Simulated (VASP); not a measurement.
# Te (P3_121) in VASP: single point with r2SCAN

Aim: the single point of Te with r2SCAN.

Everything below comes from runs of VASP 6.6.1. Logs are shortened: lines on timing, memory, paths and dates and some standing lists are left out, and cuts for length are marked.

## Step 1: The cell of the first run

It takes space group P3_121 (No. 152, trigonal). Conventional cell: a = 4.623 Å, b = 4.623 Å, c = 5.905 Å, α = 90.00°, β = 90.00°, γ = 120.00°. Te (site symmetry 2) has 6 Te at 2.83 to 3.62 Å within 3.7 Å.

## Step 2: Single point, r2SCAN

The input, POSCAR:

```
Te
1.0
    4.6225018681      0.0000000000      0.0000000000
   -2.3112509340      4.0032040468      0.0000000000
    0.0000000000      0.0000000000      5.9054828722
Te
3
Direct
    0.2534596900      0.0000000000      0.3333333333
    0.0000000000      0.2534596900      0.6666666667
    0.7465403100      0.7465403100      0.0000000000
```

The input, INCAR.step1:

```
ALGO = Normal
EDIFF = 1E-5
ENCUT = 550
GGA = PE
GGA_COMPAT = F
ISMEAR = 0
LASPH = T
LCHARG = F
LREAL = F
LWAVE = T
NBANDS = 16
NELM = 120
PREC = Accurate
SIGMA = 0.02
```

The input, INCAR.step2:

```
ALGO = Normal
EDIFF = 1E-6
ENCUT = 550
GGA_COMPAT = F
ISIF = 2
ISMEAR = 0
ISTART = 1
LASPH = T
LCHARG = T
LELF = T
LMIXTAU = T
LREAL = F
LVHAR = T
LWAVE = F
METAGGA = R2SCAN
NBANDS = 16
NELM = 120
PREC = Accurate
SIGMA = 0.02
```

The input, KPOINTS:

```
k-points
0
Gamma
  9 9 6
```

Potentials or basis: VASP PAW PBE potentials, release 64 (Te).

The run is started by

```
> cat potpaw_PBE.64/Te/POTCAR > POTCAR
> cp INCAR.step1 INCAR
> mpirun -np 1 vasp_std > vasp.out
> cp INCAR.step2 INCAR
> mpirun -np 1 vasp_std > vasp.out
```

OUTCAR:

```text
EDIFF = 1E-6
   ENCUT = 550
   ISIF = 2
   ISMEAR = 0
   ISTART = 1
   LASPH = T
   LREAL = F
   METAGGA = R2SCAN
   NELM = 120
   PREC = Accurate

 ion  position               nearest neighbor table
   1  0.253  0.000  0.333-   3 2.83   2 2.83   3 3.62   3 3.62   2 3.62   2 3.62
   2  0.000  0.253  0.667-   3 2.83   1 2.83   3 3.62   3 3.62   1 3.62   1 3.62
   3  0.747  0.747  0.000-   2 2.83   1 2.83   2 3.62   1 3.62   1 3.62   2 3.62

  LATTYP: Found a hexagonal cell.
 ALAT       =     4.6225018681
 C/A-ratio  =     1.2775512138

  Lattice vectors:

 A1 = (   4.6225018681,   0.0000000000,   0.0000000000)
 A2 = (  -2.3112509340,   4.0032040468,   0.0000000000)
 A3 = (   0.0000000000,   0.0000000000,   5.9054828722)

Analysis of symmetry for initial positions (statically):
=====================================================================
 Subroutine PRICEL returns:
 Original cell was already a primitive cell.

 Routine SETGRP: Setting up the symmetry group for a
 hexagonal supercell.

 Subroutine GETGRP returns: Found  6 space group operations
 (whereof  2 operations were pure point group operations)
 out of a pool of 24 trial point group operations.

The static configuration has the point symmetry C_2 .
 The point group associated with its full space group is D_3 .

Analysis of symmetry for dynamics (positions and initial velocities):
=====================================================================
 Subroutine PRICEL returns:
 Original cell was already a primitive cell.

 Routine SETGRP: Setting up the symmetry group for a
 hexagonal supercell.

 Subroutine GETGRP returns: Found  6 space group operations
 (whereof  2 operations were pure point group operations)
 out of a pool of 24 trial point group operations.

The dynamic configuration has the point symmetry C_2 .
 The point group associated with its full space group is D_3 .

 Subroutine INISYM returns: Found  6 space group operations
 (whereof  2 operations are pure point group operations),
 and found     1 'primitive' translations

----------------------------------------------------------------------------------------

                                     Primitive cell

  volume of cell :     109.2799

  direct lattice vectors                    reciprocal lattice vectors
     4.622501868  0.000000000  0.000000000     0.216333066  0.124899954  0.000000000
    -2.311250934  4.003204047  0.000000000     0.000000000  0.249799907  0.000000000
     0.000000000  0.000000000  5.905482872     0.000000000  0.000000000  0.169334163

  length of vectors
     4.622501868  4.622501868  5.905482872     0.249799907  0.249799907  0.169334163

  position of ions in fractional coordinates (direct lattice)
     0.253459690  0.000000000  0.333333333
     1.000000000  0.253459690  0.666666667
     0.746540310  0.746540310  0.000000000

  ion indices of the primitive-cell ions
   primitive index   ion index
                 1           1
                 2           2
                 3           3

----------------------------------------------------------------------------------------

 KPOINTS: k-points

Automatic generation of k-mesh.
 Grid dimensions read from file:
 generate k-points for:    9    9    6

 Generating k-lattice:

  Cartesian coordinates                     Fractional coordinates (reciprocal lattice)
     0.024037007  0.013877773  0.000000000     0.111111111 -0.000000000  0.000000000
     0.000000000  0.027755545  0.000000000     0.000000000  0.111111111  0.000000000
     0.000000000  0.000000000  0.028222361     0.000000000  0.000000000  0.166666667

  Length of vectors
     0.027755545  0.027755545  0.028222361

  Shift w.r.t. Gamma in fractional coordinates (k-lattice)
     0.000000000  0.000000000  0.000000000

 Subroutine IBZKPT returns following result:
 ===========================================

 Found     62 irreducible k-points:

 Following reciprocal coordinates:
            Coordinates               Weight
  0.000000  0.000000  0.000000      1.000000
  0.111111  0.000000  0.000000      6.000000
  0.222222  0.000000  0.000000      6.000000
  0.333333  0.000000  0.000000      6.000000
  0.444444  0.000000  0.000000      6.000000
  0.111111  0.111111  0.000000      6.000000
[... 16 lines left out ...]
  0.222222  0.111111  0.166667     12.000000
 -0.111111  0.333333  0.166667     12.000000
 [... further k-points ...]
   k-points           NKPTS =     62   k-points in BZ     NKDIM =     62   number of bands    NBANDS=     16
   number of dos      NEDOS =    301   number of ions     NIONS =      3
   total plane-waves  NPLWV =  62208
   dimension x,y,z NGX =    36 NGY =   36 NGZ =   48
   dimension x,y,z NGXF=    72 NGYF=   72 NGZF=   96
   ions per type =               3
   NGX,Y,Z   is equivalent  to a cutoff of  12.95, 12.95, 13.51 a.u.
   NGXF,Y,Z  is equivalent  to a cutoff of  25.89, 25.89, 27.03 a.u.
 SYSTEM =  unknown system
   PREC   = accura    normal or accurate (medium, high low for compatibility)
   ISTART =      1    job   : 0-new  1-cont  2-samecut
   ICHARG =      0    charge: 1-file 2-atom 10-const
   ISPIN  =      1    spin polarized calculation?
   LNONCOLLINEAR =      F non collinear calculations
   LSORBIT =      F    spin-orbit coupling
   LASPH  =      T    aspherical Exc in radial PAW
   ENCUT  =  550.0 eV  40.42 Ry    6.36 a.u.   8.84  8.84 11.29*2*pi/ulx,y,z
   NELM   =    120;   NELMIN=  2; NELMDL=  0     # of ELM steps
   EDIFF  = 0.1E-05   stopping-criterion for ELM
   LREAL  =      F    real-space projection
   EDIFFG = 0.1E-04   stopping-criterion for IOM
   NSW    =      0    number of steps for IOM
   IBRION =     -1    ionic relax: 0-MD 1-quasi-New 2-CG
   NFREE  =      0    steps in history (QN), initial steepest desc. (CG)
   ISIF   =      2    stress and relaxation
   ISYM   =      2    0-nonsym 1-usesym 2-fastsym
   POTIM  = 0.5000    time-step for ionic-motion
   TEBEG  =    0.0;   TEEND  =   0.0 temperature during run
   PSTRESS=    0.0 pullay stress
   NELECT =      18.0000    total number of electrons
   NUPDOWN=      -1.0000    fix difference up-down
   EMIN   =  10.00;   EMAX   =-10.00  energy-range for DOS
   EFERMI =   0.00;   METHOD = LEGACY
   ISMEAR =     0;   SIGMA  =   0.02  broadening in eV -4-tet -1-fermi 0-gaus
   EFERMI_NEDOS =   21; number of points for ismear=-14 and -15
   IALGO  =     38    algorithm
   IMIX   =      4    mixing-type and parameters
     AMIX     =   0.40;   BMIX     =  1.00
     AMIX_MAG =   1.60;   BMIX_MAG =  1.00
  volume/ion in A,a.u.               =      36.43       245.82
  Fermi-wavevector in a.u.,A,eV,Ry     =   0.897399  1.695838 10.957112  0.805325
  Thomas-Fermi vector in A             =   2.019978
   LORBIT       =      0    0 simple, 1 ext, 2 COOP (PROOUT), +10 PAW based schemes
   METAGGA = R2SCAN    functional components
   LHFCALC =     F    Hartree Fock is set to
   AEXX    =    0.0000 exact exchange contribution
   IVDW    =     0    specifies the selected vdW correction
   LEPSILON=     F    determine dielectric tensor
   LRPA    =     F    only Hartree local field effects (RPA)
 non-spin polarized calculation
 Gauss-broadening in eV      SIGMA  =   0.02
  energy-cutoff  :      550.00
  volume of cell :      109.28
 maximum number of plane-waves:      3250
   NGX = 17   NGY = 17   NGZ = 23

 number of electron      17.9999999 magnetization

 Free energy of the ion-electron system (eV)
  ---------------------------------------------------
  ext. energy  EPLUGINS =         0.00000000
  ---------------------------------------------------
  free energy    TOTEN  =       -76.24684964 eV

  energy without entropy =      -76.24684964  energy(sigma->0) =      -76.24684964

 E-fermi :   4.9924     XC(G=0):  -9.1303

 val. band max:        4.8664633149   @ k =   0.3333   0.3333   0.5000
 cond. band min:       5.4272106287   @ k =   0.3333   0.3333   0.5000
 fundamental gap:      0.5607473138
 Fermi energy:         4.9924139235

 k-point     1 :       0.0000    0.0000    0.0000
  band No.  band energies     occupation
      1      -8.9475      2.00000
      2      -5.5344      2.00000
      3      -5.5344      2.00000
      4       1.7127      2.00000
      5       1.9287      2.00000
      6       1.9287      2.00000
[... 8 lines left out ...]
     15      11.1480      0.00000
     16      11.8757      0.00000

 k-point     2 :       0.1111    0.0000    0.0000
  band No.  band energies     occupation
      1      -8.8780      2.00000
      2      -5.5687      2.00000
      3      -5.5184      2.00000
      4       1.2058      2.00000
      5       1.6194      2.00000
      6       1.8793      2.00000
[... 8 lines left out ...]
     15      11.4299      0.00000
     16      11.7604      0.00000

 k-point     3 :       0.2222    0.0000    0.0000
  band No.  band energies     occupation
      1      -8.6829      2.00000
      2      -5.6915      2.00000
      3      -5.4754      2.00000
      4       0.5555      2.00000
      5       1.1646      2.00000
      6       1.6411      2.00000
[... 8 lines left out ...]
     15      11.7144      0.00000
     16      12.2469      0.00000

 k-point     4 :       0.3333    0.0000    0.0000
  band No.  band energies     occupation
      1      -8.4132      2.00000
      2      -5.9115      2.00000
      3      -5.4226      2.00000
      4       0.2172      2.00000
      5       0.7988      2.00000
      6       1.4409      2.00000
[... 8 lines left out ...]
     15      12.3738      0.00000
     16      13.1608      0.00000
[... 324 lines left out ...]
 k-point    22 :       0.1111    0.1111    0.1667
  band No.  band energies     occupation
      1      -8.6439      2.00000
      2      -6.4182      2.00000
      3      -4.7550      2.00000
      4       0.8052      2.00000
      5       1.0859      2.00000
      6       1.9426      2.00000
[... 8 lines left out ...]
     15      11.5996      0.00000
     16      11.8605      0.00000

 k-point    23 :       0.2222    0.1111    0.1667
  band No.  band energies     occupation
      1      -8.4159      2.00000
      2      -6.3483      2.00000
      3      -5.0127      2.00000
      4       0.4475      2.00000
      5       0.8431      2.00000
      6       1.8581      2.00000
[... 8 lines left out ...]
     15      12.0544      0.00000
     16      12.2913      0.00000

 k-point    24 :      -0.1111    0.3333    0.1667
  band No.  band energies     occupation
      1      -8.4110      2.00000
      2      -6.3972      2.00000
      3      -4.9290      2.00000
      4       0.2741      2.00000
      5       0.6825      2.00000
      6       1.6748      2.00000
[... 8 lines left out ...]
     15      12.4040      0.00000
     16      12.8608      0.00000

 [... further k-points ...]

------------------------ aborting loop because EDIFF is reached ----------------------------------------

  FORCE on cell =-STRESS in cart. coord.  units (eV):
  Direction    XX          YY          ZZ          XY          YZ          ZX
  --------------------------------------------------------------------------------------
  -------------------------------------------------------------------------------------
  Total        0.0076895      0.0076895      0.0314080      0.0000000      0.0000000     -0.0000000
  in kB        0.1127380      0.1127380      0.4604800      0.0000000      0.0000000     -0.0000000
  external PRESSURE =       0.2286520 kB  Pullay stress =       0.0000000 kB

 VOLUME and BASIS-vectors are now :
 -----------------------------------------------------------------------------
  energy-cutoff  :      550.00
  volume of cell :      109.28
      direct lattice vectors                 reciprocal lattice vectors
     4.622501868  0.000000000  0.000000000     0.216333066  0.124899954  0.000000000
    -2.311250934  4.003204047  0.000000000     0.000000000  0.249799907  0.000000000
     0.000000000  0.000000000  5.905482872     0.000000000  0.000000000  0.169334163

 POSITION                                       TOTAL-FORCE (eV/Angst)
 -----------------------------------------------------------------------------------
      1.17162      0.00000      1.96849         0.026742      0.000000     -0.000000
     -0.58581      1.01465      3.93699        -0.013371      0.023159      0.000000
      1.72544      2.98855      0.00000        -0.013371     -0.023159      0.000000
 -----------------------------------------------------------------------------------
    total drift:                               -0.000000     -0.000000      0.000000

  FREE ENERGIE OF THE ION-ELECTRON SYSTEM (eV)
  ---------------------------------------------------
  free  energy   TOTEN  =       -76.2468496385 eV

  energy  without entropy=      -76.2468496385  energy(sigma->0) =      -76.24684964
```

It took 8.1 min on 1 thread of Intel Xeon 8481C, shared host; peak memory 0.3 GiB.

Results:

```
Free energy            : -76.2468 eV
Pressure               : 0.0 GPa
Largest force          : 0.027 eV/Å
Band gap on the k mesh : 0.56 eV
```

Forces on the atoms (eV/Å):
```
Te   0.027  0.000  0.000
Te  -0.013  0.023  0.000
Te  -0.013 -0.023  0.000
```

Caveat: the PAW data sets were made with another functional, which shifts forces and pressure a little; spin-orbit coupling is left out, which moves the levels of the heavy elements. A k mesh can miss the band edges.
